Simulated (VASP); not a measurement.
# Y2GeS4 (I4/mmm) in VASP: a series of runs

Runs on Y2GeS4. Level: PBE. Tasks: single point.

Program: VASP 6.6.1. These are calculated values, not measurements. Logs are shortened: lines on timing, memory, paths and dates and some standing lists are left out, and cuts for length are marked.

## (1) The cell of the first run

The structure is tetragonal, space group I4/mmm (No. 139). The conventional cell has a = 6.541 Å, b = 6.541 Å, c = 6.878 Å, α = 90.00°, β = 90.00°, γ = 90.00°. Y (site symmetry mmm) has 8 S at 2.88 Å and 2 Ge at 3.27 Å and 2 Y at 3.44 Å within 3.8 Å. Ge (site symmetry 4/mmm) has 8 S at 2.88 Å and 4 Y at 3.27 Å within 3.8 Å. Within 3.8 Å of S (site symmetry 2/m) lie 4 Y at 2.88 Å and 2 Ge at 2.88 Å and 6 S at 3.27 to 3.44 Å.

The cell was generated, and may not be a known phase.

## (2) Single point, PBE

INCAR

```
PREC = Accurate
ENCUT = 500
EDIFF = 1E-6
ISMEAR = 0
SIGMA = 0.15
LREAL = False
LASPH = True
NELM = 120
ALGO = Normal
ISIF = 2
LWAVE = False
LCHARG = True
GGA = PE
LELF = True
LVHAR = True
NBANDS = 39
GGA_COMPAT = False
```

KPOINTS

```
regular mesh
0
Gamma
  3 3 3
```

POSCAR

```
Y2GeS4
1.0
   -3.2704777985      3.2704777985      3.4391235191
    3.2704777985     -3.2704777985      3.4391235191
    3.2704777985      3.2704777985     -3.4391235191
Y Ge S
2 1 4
Direct
    0.5000000000      0.0000000000      0.5000000000
    0.0000000000      0.5000000000      0.5000000000
    0.0000000000      0.0000000000      0.0000000000
    0.5000000000      0.5000000000      0.5000000000
    0.0000000000      0.0000000000      0.5000000000
    0.5000000000      0.0000000000      0.0000000000
    0.0000000000      0.5000000000      0.0000000000
```

Potentials or basis: VASP PAW PBE potentials, release 64 (Y_sv, Ge_d, S).

Run with:

```bash
$ cat potpaw_PBE.64/Y_sv/POTCAR potpaw_PBE.64/Ge_d/POTCAR potpaw_PBE.64/S/POTCAR > POTCAR
$ mpirun -np 1 vasp_std > vasp.out
```

OUTCAR:

```text
PREC = Accurate
   ENCUT = 500
   EDIFF = 1E-6
   ISMEAR = 0
   LREAL = False
   LASPH = True
   NELM = 120
   ISIF = 2
   GGA = PE

 ion  position               nearest neighbor table
   1  0.500  0.000  0.500-   4 2.88   5 2.88   6 2.88   7 2.88   6 2.88   4 2.88   5 2.88   7 2.88
                             3 3.27   3 3.27   2 3.44   2 3.44
   2  0.000  0.500  0.500-   4 2.88   5 2.88   6 2.88   7 2.88   7 2.88   5 2.88   4 2.88   6 2.88
                             3 3.27   3 3.27   1 3.44   1 3.44
   3  0.000  0.000  0.000-   1 3.27   2 3.27   2 3.27   1 3.27
   4  0.500  0.500  0.500-   1 2.88   2 2.88   1 2.88   2 2.88
   5  0.000  0.000  0.500-   1 2.88   2 2.88   2 2.88   1 2.88
   6  0.500  0.000  0.000-   1 2.88   2 2.88   1 2.88   2 2.88
   7  0.000  0.500  0.000-   1 2.88   2 2.88   2 2.88   1 2.88

  LATTYP: Found a body centered tetragonal cell.
 ALAT       =     6.5409555970
 C/A-ratio  =     1.0515660802

  Lattice vectors:

 A1 = (  -3.2704777985,   3.2704777985,   3.4391235191)
 A2 = (   3.2704777985,  -3.2704777985,   3.4391235191)
 A3 = (   3.2704777985,   3.2704777985,  -3.4391235191)

Analysis of symmetry for initial positions (statically):
=====================================================================
 Subroutine PRICEL returns:
 Original cell was already a primitive cell.

 Routine SETGRP: Setting up the symmetry group for a
 body centered tetragonal supercell.

 Subroutine GETGRP returns: Found 16 space group operations
 (whereof 16 operations were pure point group operations)
 out of a pool of 16 trial point group operations.

The static configuration has the point symmetry D_4h.

Analysis of symmetry for dynamics (positions and initial velocities):
=====================================================================
 Subroutine PRICEL returns:
 Original cell was already a primitive cell.

 Routine SETGRP: Setting up the symmetry group for a
 body centered tetragonal supercell.

 Subroutine GETGRP returns: Found 16 space group operations
 (whereof 16 operations were pure point group operations)
 out of a pool of 16 trial point group operations.

The dynamic configuration has the point symmetry D_4h.

 Subroutine INISYM returns: Found 16 space group operations
 (whereof 16 operations are pure point group operations),
 and found     1 'primitive' translations

----------------------------------------------------------------------------------------

                                     Primitive cell

  volume of cell :     147.1398

  direct lattice vectors                    reciprocal lattice vectors
    -3.270477798  3.270477798  3.439123519     0.000000000  0.152882860  0.145385880
     3.270477798 -3.270477798  3.439123519     0.152882860  0.000000000  0.145385880
     3.270477798  3.270477798 -3.439123519     0.152882860  0.152882860  0.000000000

  length of vectors
     5.763646471  5.763646471  5.763646471     0.210974461  0.210974461  0.216209014

  position of ions in fractional coordinates (direct lattice)
     0.500000000  0.000000000  0.500000000
     0.000000000  0.500000000  0.500000000
     0.000000000  0.000000000  0.000000000
     0.500000000  0.500000000  0.500000000
     0.000000000  0.000000000  0.500000000
     0.500000000  1.000000000  0.000000000
     1.000000000  0.500000000  0.000000000

  ion indices of the primitive-cell ions
   primitive index   ion index
                 1           1
                 2           2
                 3           3
                 4           4
                 5           5
                 6           6
                 7           7

----------------------------------------------------------------------------------------

 KPOINTS: regular mesh

Automatic generation of k-mesh.
 Grid dimensions read from file:
 generate k-points for:    3    3    3

 Generating k-lattice:

  Cartesian coordinates                     Fractional coordinates (reciprocal lattice)
     0.000000000  0.050960953  0.048461960     0.333333333 -0.000000000  0.000000000
     0.050960953  0.000000000  0.048461960    -0.000000000  0.333333333  0.000000000
     0.050960953  0.050960953  0.000000000     0.000000000  0.000000000  0.333333333

  Length of vectors
     0.070324820  0.070324820  0.072069671

  Shift w.r.t. Gamma in fractional coordinates (k-lattice)
     0.000000000  0.000000000  0.000000000

 Subroutine IBZKPT returns following result:
 ===========================================

 Found      6 irreducible k-points:

 Following reciprocal coordinates:
            Coordinates               Weight
  0.000000  0.000000  0.000000      1.000000
  0.333333  0.000000 -0.000000      8.000000
  0.333333  0.333333 -0.000000      8.000000
 -0.333333  0.333333  0.000000      4.000000
 -0.333333  0.333333  0.333333      4.000000
 -0.333333 -0.333333  0.333333      2.000000
   k-points           NKPTS =      6   k-points in BZ     NKDIM =      6   number of bands    NBANDS=     39
   number of dos      NEDOS =    301   number of ions     NIONS =      7
   total plane-waves  NPLWV =  74088
   dimension x,y,z NGX =    42 NGY =   42 NGZ =   42
   dimension x,y,z NGXF=    84 NGYF=   84 NGZF=   84
   ions per type =               2   1   4
   NGX,Y,Z   is equivalent  to a cutoff of  12.11, 12.11, 12.11 a.u.
   NGXF,Y,Z  is equivalent  to a cutoff of  24.23, 24.23, 24.23 a.u.
 SYSTEM =  unknown system
   PREC   = accura    normal or accurate (medium, high low for compatibility)
   ISTART =      0    job   : 0-new  1-cont  2-samecut
   ICHARG =      2    charge: 1-file 2-atom 10-const
   ISPIN  =      1    spin polarized calculation?
   LNONCOLLINEAR =      F non collinear calculations
   LSORBIT =      F    spin-orbit coupling
   LASPH  =      T    aspherical Exc in radial PAW
   ENCUT  =  500.0 eV  36.75 Ry    6.06 a.u.  10.51 10.51 10.51*2*pi/ulx,y,z
   NELM   =    120;   NELMIN=  2; NELMDL= -5     # of ELM steps
   EDIFF  = 0.1E-05   stopping-criterion for ELM
   LREAL  =      F    real-space projection
   EDIFFG = 0.1E-04   stopping-criterion for IOM
   NSW    =      0    number of steps for IOM
   IBRION =     -1    ionic relax: 0-MD 1-quasi-New 2-CG
   NFREE  =      0    steps in history (QN), initial steepest desc. (CG)
   ISIF   =      2    stress and relaxation
   ISYM   =      2    0-nonsym 1-usesym 2-fastsym
   POTIM  = 0.5000    time-step for ionic-motion
   TEBEG  =    0.0;   TEEND  =   0.0 temperature during run
   PSTRESS=    0.0 pullay stress
   NELECT =      60.0000    total number of electrons
   NUPDOWN=      -1.0000    fix difference up-down
   EMIN   =  10.00;   EMAX   =-10.00  energy-range for DOS
   EFERMI =   0.00;   METHOD = LEGACY
   ISMEAR =     0;   SIGMA  =   0.15  broadening in eV -4-tet -1-fermi 0-gaus
   EFERMI_NEDOS =   21; number of points for ismear=-14 and -15
   IALGO  =     38    algorithm
   IMIX   =      4    mixing-type and parameters
     AMIX     =   0.40;   BMIX     =  1.00
     AMIX_MAG =   1.60;   BMIX_MAG =  1.00
  volume/ion in A,a.u.               =      21.02       141.85
  Fermi-wavevector in a.u.,A,eV,Ry     =   1.213990  2.294109 20.051889  1.473772
  Thomas-Fermi vector in A             =   2.349424
   LORBIT       =      0    0 simple, 1 ext, 2 COOP (PROOUT), +10 PAW based schemes
   GGA     = PE    functional components
   LHFCALC =     F    Hartree Fock is set to
   AEXX    =    0.0000 exact exchange contribution
   IVDW    =     0    specifies the selected vdW correction
   LEPSILON=     F    determine dielectric tensor
   LRPA    =     F    only Hartree local field effects (RPA)
 non-spin polarized calculation
 Gauss-broadening in eV      SIGMA  =   0.15
  energy-cutoff  :      500.00
  volume of cell :      147.14
 maximum number of plane-waves:      3753
 NGX is ok and might be reduce to    42

 number of electron      59.9999990 magnetization

 Free energy of the ion-electron system (eV)
  ---------------------------------------------------
  ext. energy  EPLUGINS =         0.00000000
  ---------------------------------------------------
  free energy    TOTEN  =       -42.03728121 eV

  energy without entropy =      -42.02866328  energy(sigma->0) =      -42.03297224

 E-fermi :   5.4093     XC(G=0): -10.1410

 val. band max:        5.2992933324   @ k =  -0.3333  -0.3333   0.3333
 cond. band min:       5.5688727230   @ k =  -0.3333   0.3333   0.0000
 fundamental gap:      0.2695793906
 Fermi energy:         5.4092641366

 k-point     1 :       0.0000    0.0000    0.0000
  band No.  band energies     occupation
      1     -38.0413      2.00000
      2     -38.0026      2.00000
      3     -20.0703      2.00000
      4     -20.0678      2.00000
      5     -20.0634      2.00000
      6     -20.0634      2.00000
[... 31 lines left out ...]
     38       7.8284      0.00000
     39       7.8292      0.00000

 k-point     2 :       0.3333    0.0000   -0.0000
  band No.  band energies     occupation
      1     -38.0316      2.00000
      2     -38.0122      2.00000
      3     -20.0720      2.00000
      4     -20.0681      2.00000
      5     -20.0633      2.00000
      6     -20.0632      2.00000
[... 31 lines left out ...]
     38       8.2480      0.00000
     39       8.7301      0.00000

 k-point     3 :       0.3333    0.3333   -0.0000
  band No.  band energies     occupation
      1     -38.0309      2.00000
      2     -38.0128      2.00000
      3     -20.0733      2.00000
      4     -20.0688      2.00000
      5     -20.0634      2.00000
      6     -20.0631      2.00000
[... 31 lines left out ...]
     38       8.9960      0.00000
     39       9.4957      0.00000

 k-point     4 :      -0.3333    0.3333    0.0000
  band No.  band energies     occupation
      1     -38.0406      2.00000
      2     -38.0031      2.00000
      3     -20.0732      2.00000
      4     -20.0688      2.00000
      5     -20.0636      2.00000
      6     -20.0631      2.00000
[... 31 lines left out ...]
     38       9.5066      0.00000
     39       9.6559      0.00000

 k-point     5 :      -0.3333    0.3333    0.3333
  band No.  band energies     occupation
      1     -38.0398      2.00000
      2     -38.0037      2.00000
      3     -20.0720      2.00000
      4     -20.0682      2.00000
      5     -20.0631      2.00000
      6     -20.0630      2.00000
[... 31 lines left out ...]
     38       9.6577      0.00000
     39       9.6589      0.00000

 k-point     6 :      -0.3333   -0.3333    0.3333
  band No.  band energies     occupation
      1     -38.0302      2.00000
      2     -38.0134      2.00000
      3     -20.0704      2.00000
      4     -20.0678      2.00000
      5     -20.0630      2.00000
      6     -20.0630      2.00000
[... 31 lines left out ...]
     38       9.4637      0.00000
     39       9.4638      0.00000

------------------------ aborting loop because EDIFF is reached ----------------------------------------

  FORCE on cell =-STRESS in cart. coord.  units (eV):
  Direction    XX          YY          ZZ          XY          YZ          ZX
  --------------------------------------------------------------------------------------
  -------------------------------------------------------------------------------------
  Total        0.3375467      0.3375467      0.3037653      0.0000000      0.0000000      0.0000000
  in kB        3.6754818      3.6754818      3.3076420      0.0000000      0.0000000      0.0000000
  external PRESSURE =       3.5528685 kB  Pullay stress =       0.0000000 kB

 VOLUME and BASIS-vectors are now :
 -----------------------------------------------------------------------------
  energy-cutoff  :      500.00
  volume of cell :      147.14
      direct lattice vectors                 reciprocal lattice vectors
    -3.270477798  3.270477798  3.439123519     0.000000000  0.152882860  0.145385880
     3.270477798 -3.270477798  3.439123519     0.152882860  0.000000000  0.145385880
     3.270477798  3.270477798 -3.439123519     0.152882860  0.152882860  0.000000000

 POSITION                                       TOTAL-FORCE (eV/Angst)
 -----------------------------------------------------------------------------------
      0.00000      3.27048      0.00000         0.000000     -0.000000      0.000000
      3.27048      0.00000      0.00000         0.000000     -0.000000     -0.000000
      0.00000      0.00000      0.00000        -0.000000     -0.000000      0.000000
      1.63524      1.63524      1.71956        -0.000000      0.000000      0.000000
      1.63524      1.63524     -1.71956         0.000000      0.000000      0.000000
     -1.63524      1.63524      1.71956        -0.000000      0.000000     -0.000000
      1.63524     -1.63524      1.71956        -0.000000     -0.000000     -0.000000
 -----------------------------------------------------------------------------------
    total drift:                               -0.000000     -0.000000      0.000000

  FREE ENERGIE OF THE ION-ELECTRON SYSTEM (eV)
  ---------------------------------------------------
  free  energy   TOTEN  =       -42.0372812111 eV

  energy  without entropy=      -42.0286632754  energy(sigma->0) =      -42.03297224
```

It took 50 s on 1 thread of Intel Xeon (Emerald Rapids), shared host; peak memory 0.28 GiB.

What came out:

| Item | Value |
| --- | --- |
| Free energy | -42.0373 eV |
| Pressure | 0.4 GPa |
| Band gap on the k mesh | 0.27 eV (least direct gap 0.97 eV) |

Caveat: the k points lie up to 0.44 Å⁻¹ apart. A k mesh can miss the band edges.

[end of part 1 of 2]

The gap in the log of VASP goes by the Fermi energy; the results here count the filled bands.